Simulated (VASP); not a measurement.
# CsCl (CsCl type) (R3m) in VASP: single point with HSE06

Aim: the single point of CsCl (CsCl type) with HSE06.

All numbers are computed with VASP 6.6.1; they aren't measurements. Logs are shortened: lines on timing, memory, paths and dates and some standing lists are left out, and cuts for length are marked.

### Step 1. The cell of the first run

The structure is trigonal, space group R3m (No. 160). Conventional cell: a = 5.940 Å, b = 5.940 Å, c = 7.275 Å, α = 90.00°, β = 90.00°, γ = 120.00°. Cs (site symmetry 3m) has 8 Cl at 3.58 to 3.70 Å and 6 Cs at 4.20 Å within 4.7 Å. Cl (site symmetry 3m) has 8 Cs at 3.58 to 3.70 Å and 6 Cl at 4.20 Å within 4.7 Å.

### Step 2. Single point, HSE06

The input, POSCAR:

```
CsCl
1.0
    4.2000000000      0.0000000000      0.0000000000
    0.0000000000      4.2000000000      0.0000000000
    0.0000000000      0.0000000000      4.2000000000
Cs Cl
1 1
Direct
    0.0082478610      0.0082478610      0.0082478610
    0.5000000000      0.5000000000      0.5000000000
```

The input, INCAR.step1:

```
SYSTEM = CsCl
PREC     = Accurate       ! precision mode
ENCUT    = 520            ! plane-wave cutoff, eV
EDIFF    = 1E-5           ! SCF threshold, eV
ISMEAR   = -1             ! smearing method
SIGMA    = 0.05           ! smearing width, eV
LREAL    = .FALSE.        ! projectors in reciprocal space
LASPH    = .TRUE.         ! aspherical terms in the spheres
NELM     = 80             ! most SCF steps
ALGO     = Normal         ! electronic algorithm
ISIF     = 2              ! what is computed and relaxed
LWAVE    = .TRUE.         ! write WAVECAR
LCHARG   = .FALSE.        ! write CHGCAR
NBANDS   = 15             ! bands
GGA      = PE             ! functional
```

The input, INCAR.step2:

```
SYSTEM = CsCl
PREC     = Accurate       ! precision mode
ENCUT    = 520            ! plane-wave cutoff, eV
EDIFF    = 1E-6           ! SCF threshold, eV
ISMEAR   = -1             ! smearing method
SIGMA    = 0.05           ! smearing width, eV
LREAL    = .FALSE.        ! projectors in reciprocal space
LASPH    = .TRUE.         ! aspherical terms in the spheres
NELM     = 80             ! most SCF steps
ALGO     = Normal         ! electronic algorithm
ISIF     = 2              ! what is computed and relaxed
LWAVE    = .FALSE.        ! write WAVECAR
LCHARG   = .FALSE.        ! write CHGCAR
GGA      = PE             ! functional
LHFCALC  = .TRUE.         ! exact exchange
HFSCREEN = 0.2079         ! screening, 1/A
PRECFOCK = Normal       
NBANDS   = 15             ! bands
ISTART   = 1
```

The input, KPOINTS:

```
Automatic mesh
0
G
  4 4 4
  0 0 0
```

Potentials or basis: VASP PAW PBE potentials, release 64 (Cs_sv, Cl).

The run is started by

```bash
> cat potpaw_PBE.64/Cs_sv/POTCAR potpaw_PBE.64/Cl/POTCAR > POTCAR
> cp INCAR.step1 INCAR
> mpirun -np 1 vasp_std > vasp.out
> cp INCAR.step2 INCAR
> mpirun -np 1 vasp_std > vasp.out
```

OUTCAR:

```text
SYSTEM = CsCl
   PREC = Accurate
   ENCUT = 520
   EDIFF = 1E-6
   ISMEAR = -1
   LREAL = .FALSE.
   LASPH = .TRUE.
   NELM = 80
   ISIF = 2
   GGA = PE
   LHFCALC = .TRUE.
   HFSCREEN = 0.2079
   PRECFOCK = Normal
   ISTART = 1

 ion  position               nearest neighbor table
   1  0.008  0.008  0.008-
   2  0.500  0.500  0.500-

  LATTYP: Found a simple cubic cell.
 ALAT       =     4.2000000000

  Lattice vectors:

 A1 = (   4.2000000000,   0.0000000000,   0.0000000000)
 A2 = (   0.0000000000,   4.2000000000,   0.0000000000)
 A3 = (   0.0000000000,   0.0000000000,   4.2000000000)

Analysis of symmetry for initial positions (statically):
=====================================================================
 Subroutine PRICEL returns:
 Original cell was already a primitive cell.

 Routine SETGRP: Setting up the symmetry group for a
 simple cubic supercell.

 Subroutine GETGRP returns: Found  6 space group operations
 (whereof  6 operations were pure point group operations)
 out of a pool of 48 trial point group operations.

The static configuration has the point symmetry C_3v.

Analysis of symmetry for dynamics (positions and initial velocities):
=====================================================================
 Subroutine PRICEL returns:
 Original cell was already a primitive cell.

 Routine SETGRP: Setting up the symmetry group for a
 simple cubic supercell.

 Subroutine GETGRP returns: Found  6 space group operations
 (whereof  6 operations were pure point group operations)
 out of a pool of 48 trial point group operations.

The dynamic configuration has the point symmetry C_3v.

 Subroutine INISYM returns: Found  6 space group operations
 (whereof  6 operations are pure point group operations),
 and found     1 'primitive' translations

----------------------------------------------------------------------------------------

                                     Primitive cell

  volume of cell :      74.0880

  direct lattice vectors                    reciprocal lattice vectors
     4.200000000  0.000000000  0.000000000     0.238095238  0.000000000  0.000000000
     0.000000000  4.200000000  0.000000000     0.000000000  0.238095238  0.000000000
     0.000000000  0.000000000  4.200000000     0.000000000  0.000000000  0.238095238

  length of vectors
     4.200000000  4.200000000  4.200000000     0.238095238  0.238095238  0.238095238

  position of ions in fractional coordinates (direct lattice)
     0.008247861  0.008247861  0.008247861
     0.500000000  0.500000000  0.500000000

  ion indices of the primitive-cell ions
   primitive index   ion index
                 1           1
                 2           2

----------------------------------------------------------------------------------------

 KPOINTS: Automatic mesh

Automatic generation of k-mesh.
 Grid dimensions read from file:
 generate k-points for:    4    4    4

 Generating k-lattice:

  Cartesian coordinates                     Fractional coordinates (reciprocal lattice)
     0.059523810  0.000000000  0.000000000     0.250000000  0.000000000  0.000000000
     0.000000000  0.059523810  0.000000000     0.000000000  0.250000000  0.000000000
     0.000000000  0.000000000  0.059523810     0.000000000  0.000000000  0.250000000

  Length of vectors
     0.059523810  0.059523810  0.059523810

  Shift w.r.t. Gamma in fractional coordinates (k-lattice)
     0.000000000  0.000000000  0.000000000

 Subroutine IBZKPT returns following result:
 ===========================================

 Found     13 irreducible k-points:

 Following reciprocal coordinates:
            Coordinates               Weight
  0.000000  0.000000  0.000000      1.000000
  0.250000  0.000000  0.000000      6.000000
  0.500000  0.000000  0.000000      3.000000
  0.250000  0.250000  0.000000      6.000000
 -0.250000  0.250000  0.000000      6.000000
  0.500000  0.250000  0.000000     12.000000
  0.500000  0.500000  0.000000      3.000000
  0.250000  0.250000  0.250000      2.000000
 -0.250000  0.250000  0.250000      6.000000
  0.500000  0.250000  0.250000      6.000000
 -0.250000  0.500000  0.250000      6.000000
  0.500000  0.500000  0.250000      6.000000
  0.500000  0.500000  0.500000      1.000000
   k-points           NKPTS =     13   k-points in BZ     NKDIM =     64   number of bands    NBANDS=     15
   number of dos      NEDOS =    301   number of ions     NIONS =      2
   total plane-waves  NPLWV =  32768
   dimension x,y,z NGX =    32 NGY =   32 NGZ =   32
   dimension x,y,z NGXF=    64 NGYF=   64 NGZF=   64
   ions per type =               1   1
   NGX,Y,Z   is equivalent  to a cutoff of  12.67, 12.67, 12.67 a.u.
   NGXF,Y,Z  is equivalent  to a cutoff of  25.33, 25.33, 25.33 a.u.
 SYSTEM =  CsCl
   PREC   = accura    normal or accurate (medium, high low for compatibility)
   ISTART =      1    job   : 0-new  1-cont  2-samecut
   ICHARG =      0    charge: 1-file 2-atom 10-const
   ISPIN  =      1    spin polarized calculation?
   LNONCOLLINEAR =      F non collinear calculations
   LSORBIT =      F    spin-orbit coupling
   LASPH  =      T    aspherical Exc in radial PAW
   ENCUT  =  520.0 eV  38.22 Ry    6.18 a.u.   7.81  7.81  7.81*2*pi/ulx,y,z
   NELM   =     80;   NELMIN=  2; NELMDL=  0     # of ELM steps
   EDIFF  = 0.1E-05   stopping-criterion for ELM
   LREAL  =      F    real-space projection
   EDIFFG = 0.1E-04   stopping-criterion for IOM
   NSW    =      0    number of steps for IOM
   IBRION =     -1    ionic relax: 0-MD 1-quasi-New 2-CG
   NFREE  =      0    steps in history (QN), initial steepest desc. (CG)
   ISIF   =      2    stress and relaxation
   ISYM   =      3    0-nonsym 1-usesym 2-fastsym
   POTIM  = 0.5000    time-step for ionic-motion
   TEBEG  =    0.0;   TEEND  =   0.0 temperature during run
   PSTRESS=    0.0 pullay stress
   NELECT =      16.0000    total number of electrons
   NUPDOWN=      -1.0000    fix difference up-down
   EMIN   =  10.00;   EMAX   =-10.00  energy-range for DOS
   EFERMI =   0.00;   METHOD = LEGACY
   ISMEAR =    -1;   SIGMA  =   0.05  broadening in eV -4-tet -1-fermi 0-gaus
   EFERMI_NEDOS =   21; number of points for ismear=-14 and -15
   IALGO  =     38    algorithm
   IMIX   =      1    mixing-type and parameters
     AMIX     =   0.40;   BMIX     =  1.00
     AMIX_MAG =   1.60;   BMIX_MAG =  1.00
  volume/ion in A,a.u.               =      37.04       249.99
  Fermi-wavevector in a.u.,A,eV,Ry     =   0.982198  1.856084 13.125705  0.964712
  Thomas-Fermi vector in A             =   2.113262
   LORBIT       =      0    0 simple, 1 ext, 2 COOP (PROOUT), +10 PAW based schemes
   GGA     = PE    functional components
   LHFCALC =     T    Hartree Fock is set to
   PRECFOCK=normal    Normal, Fast or Accurate (Low or Medium for compatibility)
   ENCUT4O =  -1.0   cutoff for four orbital integrals eV
   NKREDX  =     1    reduce k-point grid by
   NKREDY  =     1    reduce k-point grid by
   NKREDZ  =     1    reduce k-point grid by
   AEXX    =    0.2500 exact exchange contribution
   HFSCREEN=    0.2079 screening length (either q_TF or 0.3 A-1)
   HFSCREENC=   0.2079 screening length for correlation (either q_TF or 0.3 A-1)
   ENCUTFOCK=  -1.0 apply spherical cutoff to Coloumb kernel
   IVDW    =     0    specifies the selected vdW correction
   LEPSILON=     F    determine dielectric tensor
   LRPA    =     F    only Hartree local field effects (RPA)
 non-spin polarized calculation
  energy-cutoff  :      520.00
  volume of cell :       74.09
 maximum number of plane-waves:      2012
  NGX = 24; NGY = 24; NGZ = 24

 number of electron      15.9999997 magnetization

 Free energy of the ion-electron system (eV)
  ---------------------------------------------------
  ext. energy  EPLUGINS =         0.00000000
  ---------------------------------------------------
  free energy    TOTEN  =        -7.62521017 eV

  energy without entropy =       -7.62521017  energy(sigma->0) =       -7.62521017

 E-fermi :  -0.3751     XC(G=0):  -6.6913

 val. band max:       -1.5485597563   @ k =   0.0000   0.0000   0.0000
 cond. band min:       4.7669842048   @ k =   0.0000   0.0000   0.0000
 fundamental gap:      6.3155439611
 Fermi energy:        -0.3751256828

 k-point     1 :       0.0000    0.0000    0.0000
  band No.  band energies     occupation
      1     -22.2218      2.00000
      2     -14.8068      2.00000
      3      -7.7253      2.00000
      4      -7.7250      2.00000
      5      -7.7250      2.00000
      6      -1.5503      2.00000
      7      -1.5503      2.00000
      8      -1.5486      2.00000
      9       4.7670      0.00000
     10       5.1680      0.00000
     11       5.1680      0.00000
     12       9.8319      0.00000
     13       9.8354      0.00000
     14       9.8354      0.00000
     15      12.9852      0.00000

 k-point     2 :       0.2500    0.0000    0.0000
  band No.  band energies     occupation
      1     -22.1856      2.00000
      2     -14.8190      2.00000
      3      -7.9854      2.00000
      4      -7.6621      2.00000
      5      -7.6618      2.00000
      6      -2.1519      2.00000
      7      -1.6465      2.00000
      8      -1.6461      2.00000
      9       5.5661      0.00000
     10       5.9389      0.00000
     11       6.5098      0.00000
     12       9.4309      0.00000
     13       9.4360      0.00000
     14      10.1649      0.00000
     15      10.6222      0.00000

 k-point     3 :       0.5000    0.0000    0.0000
  band No.  band energies     occupation
      1     -22.1488      2.00000
      2     -14.8338      2.00000
      3      -8.2167      2.00000
      4      -7.5968      2.00000
      5      -7.5963      2.00000
      6      -2.6520      2.00000
      7      -1.7481      2.00000
      8      -1.7476      2.00000
      9       6.1792      0.00000
     10       7.1841      0.00000
     11       8.3372      0.00000
     12       8.9823      0.00000
     13       9.2536      0.00000
     14       9.3166      0.00000
     15      10.6194      0.00000
[... 145 lines left out ...]
 k-point    12 :       0.5000    0.5000    0.2500
  band No.  band energies     occupation
      1     -22.0574      2.00000
      2     -14.6841      2.00000
      3      -8.3229      2.00000
      4      -8.3229      2.00000
      5      -7.8796      2.00000
      6      -2.2785      2.00000
      7      -2.2763      2.00000
      8      -2.1139      2.00000
      9       6.9000      0.00000
     10       7.2666      0.00000
     11       7.8852      0.00000
     12       7.8953      0.00000
     13      10.7965      0.00000
     14      10.7976      0.00000
     15      12.1067      0.00000

 k-point    13 :       0.5000    0.5000    0.5000
  band No.  band energies     occupation
      1     -22.0278      2.00000
      2     -14.6465      2.00000
      3      -8.2088      2.00000
      4      -8.2077      2.00000
      5      -8.2077      2.00000
      6      -2.5642      2.00000
      7      -2.5642      2.00000
      8      -2.5623      2.00000
      9       8.1558      0.00000
     10       8.1626      0.00000
     11       8.1626      0.00000
     12      10.0677      0.00000
     13      10.0677      0.00000
     14      10.0847      0.00000
     15      12.2219      0.00000

------------------------ aborting loop because EDIFF is reached ----------------------------------------

  FORCE on cell =-STRESS in cart. coord.  units (eV):
  Direction    XX          YY          ZZ          XY          YZ          ZX
  --------------------------------------------------------------------------------------
  -------------------------------------------------------------------------------------
  Total       -0.1192570     -0.1192570     -0.1192570      0.0045998      0.0045998      0.0045998
  in kB       -2.5789715     -2.5789715     -2.5789715      0.0994719      0.0994719      0.0994719
  external PRESSURE =      -2.5789715 kB  Pullay stress =       0.0000000 kB

 VOLUME and BASIS-vectors are now :
 -----------------------------------------------------------------------------
  energy-cutoff  :      520.00
  volume of cell :       74.09
      direct lattice vectors                 reciprocal lattice vectors
     4.200000000  0.000000000  0.000000000     0.238095238  0.000000000  0.000000000
     0.000000000  4.200000000  0.000000000     0.000000000  0.238095238  0.000000000
     0.000000000  0.000000000  4.200000000     0.000000000  0.000000000  0.238095238

 POSITION                                       TOTAL-FORCE (eV/Angst)
 -----------------------------------------------------------------------------------
      0.03464      0.03464      0.03464        -0.020561     -0.020561     -0.020561
      2.10000      2.10000      2.10000         0.020561      0.020561      0.020561
 -----------------------------------------------------------------------------------
    total drift:                                0.000013      0.000012      0.000017

  FREE ENERGIE OF THE ION-ELECTRON SYSTEM (eV)
  ---------------------------------------------------
  free  energy   TOTEN  =        -7.6252101726 eV

  energy  without entropy=       -7.6252101725  energy(sigma->0) =       -7.62521017
```

Wall time 3 min (1 thread of Intel Xeon Platinum 8559C (Emerald Rapids), shared host); peak memory 0.29 GiB.

Results:

```yaml
Free_energy: -7.6252 eV
Pressure: -0.3 GPa
Largest_force: 0.036 eV/Å
Band_gap_on_the_k_mesh: 6.32 eV, direct
```

Forces on the atoms (eV/Å):
```
Cs  -0.021 -0.021 -0.021
Cl   0.021  0.021  0.021
```

Levels at points of the mesh, in eV from the valence-band top:
```csv
k point,band 5,band 6,band 7,band 8,band 9,band 10,band 11,band 12
"(0.00, 0.00, 0.00)",-6.18,0.00,0.00,0.00,6.32,6.72,6.72,11.38
"(0.50, 0.00, 0.00)",-6.05,-1.10,-0.20,-0.20,7.73,8.73,9.89,10.53
"(0.50, 0.50, 0.00)",-5.97,-0.44,-0.44,-0.04,7.20,7.29,9.32,9.32
"(0.50, 0.50, 0.50)",-6.66,-1.02,-1.02,-1.01,9.70,9.71,9.71,11.62
```

Caveat: the PAW data sets were made with another functional, which shifts forces and pressure a little; spin-orbit coupling is left out, which moves the levels of the heavy elements.
